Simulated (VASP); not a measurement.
GaNi, 2 atoms in the cell. It takes space group Pm-3m (No. 221, cubic). Conventional cell: a = 2.513 Å, b = 2.513 Å, c = 2.513 Å, α = 90.00°, β = 90.00°, γ = 90.00°. Within 2.9 Å of Ga (site symmetry m-3m) lie 8 Ni at 2.18 Å and 6 Ga at 2.51 Å. Ni (site symmetry m-3m) has 8 Ga at 2.18 Å and 6 Ni at 2.51 Å within 2.9 Å. 

* Program: VASP 6.6.1
* Task: single point
* Functional: r2SCAN
* Potentials or basis: VASP PAW PBE potentials, release 64 (Ga_d, Ni)
* Cutoff: 660 eV
* k mesh: 11 × 11 × 11
* Occupations: fermi-dirac, width 0.05 eV
* Spin: collinear spin, ferromagnetic start
* Starting moments: [0.0, 1.5] μB
* Dipole correction: no
* Further INCAR settings: ALGO = Normal; EDIFF = 1e-06; NBANDS = 22

Potentials or basis: VASP PAW PBE potentials, release 64 (Ga_d, Ni).

Launch:

```bash
$ cat potpaw_PBE.64/Ga_d/POTCAR potpaw_PBE.64/Ni/POTCAR > POTCAR
$ cp INCAR.step1 INCAR
$ mpirun -np 1 vasp_std > vasp.out
$ cp INCAR.step2 INCAR
$ mpirun -np 1 vasp_std > vasp.out
```

Hardware: 1 thread of Intel Xeon 8481C, with other jobs on the host.

Problem. How long does it take, and how much memory?

Solution. Run time: 2.6 min on 1 thread of Intel Xeon 8481C (shared host), peak memory 0.19 GiB. Counts: k points 56.
